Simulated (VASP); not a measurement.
A run of VASP 6.6.1 is set up as follows.

The input POSCAR:

```
In3Ga2P5
1.0
    2.9390050000      2.9390050000      0.0000000000
   -2.9390050000      2.9390050000      0.0000000000
    0.0000000000      0.0000000000     27.6432690000
In Ga P
6 4 10
Direct
    0.0000000000      0.0000000000      0.0009600000
    0.0000000000      0.0000000000      0.2134590000
    0.0000000000      0.0000000000      0.4259760000
    0.5000000000      0.5000000000      0.1071920000
    0.5000000000      0.5000000000      0.3197260000
    0.5000000000      0.5000000000      0.5321810000
    0.0000000000      0.0000000000      0.6305580000
    0.0000000000      0.0000000000      0.8118870000
    0.5000000000      0.5000000000      0.7212050000
    0.5000000000      0.5000000000      0.9025540000
    0.5000000000      0.0000000000      0.0540580000
    0.5000000000      0.0000000000      0.2665940000
    0.5000000000      0.0000000000      0.4790970000
    0.5000000000      0.0000000000      0.6759110000
    0.5000000000      0.0000000000      0.8571880000
    0.0000000000      0.5000000000      0.1603190000
    0.0000000000      0.5000000000      0.3728600000
    0.0000000000      0.5000000000      0.5855930000
    0.0000000000      0.5000000000      0.7665450000
    0.0000000000      0.5000000000      0.9475330000
```

File INCAR.step1:

```
SYSTEM = In3Ga2P5
PREC = Accurate ; ENCUT = 440
ISMEAR = -1 ; SIGMA = 0.05
LREAL = .FALSE. ; LASPH = .TRUE.
NELM = 120 ; NBANDS = 106
GGA = PE ; ALGO = Normal
EDIFF = 1E-5 ; LWAVE = .TRUE.
LCHARG = .FALSE. ; GGA_COMPAT = .FALSE.
```

INCAR.step2

```
SYSTEM = In3Ga2P5
PREC = Accurate ; ENCUT = 440
EDIFF = 1E-6 ; ISMEAR = -1
SIGMA = 0.05 ; LREAL = .FALSE.
LASPH = .TRUE. ; NELM = 120
ALGO = Normal ; ISIF = 2
LWAVE = .FALSE. ; LCHARG = .TRUE.
METAGGA = R2SCAN ; LMIXTAU = .TRUE.
LELF = .TRUE. ; LVHAR = .TRUE.
NBANDS = 106 ; ISTART = 1
GGA_COMPAT = .FALSE.
```

KPOINTS

```
Automatic mesh
0
G
  4 4 1
  0 0 0
```

Potentials or basis: VASP PAW PBE potentials, release 64 (In_d, Ga_d, P).

Launch:

```console
$ cat potpaw_PBE.64/In_d/POTCAR potpaw_PBE.64/Ga_d/POTCAR potpaw_PBE.64/P/POTCAR > POTCAR
$ cp INCAR.step1 INCAR
$ mpirun -np 1 vasp_std > vasp.out
$ cp INCAR.step2 INCAR
$ mpirun -np 1 vasp_std > vasp.out
```

Problem. Estimate the pressure.

Solution. -1.3 GPa.

Problem. Estimate the band gap on the k mesh.

Solution. 0.92 eV.

Problem. What does it give for the largest force?

Solution. 0.032 eV/Å.

Stress tensor (GPa, compression positive):
```
-2.28  0.00  0.00
 0.00 -2.28  0.00
 0.00  0.00  0.61
```

Caveat: the PAW data sets were made with another functional, which shifts forces and pressure a little; spin-orbit coupling is left out, which moves the levels of the heavy elements.

Timing: the r2SCAN single point behind this (20 atoms in its input) needed 95 min of wall time on one MPI rank of Intel Xeon 8259CL. The host was shared with other jobs, which can slow a run.
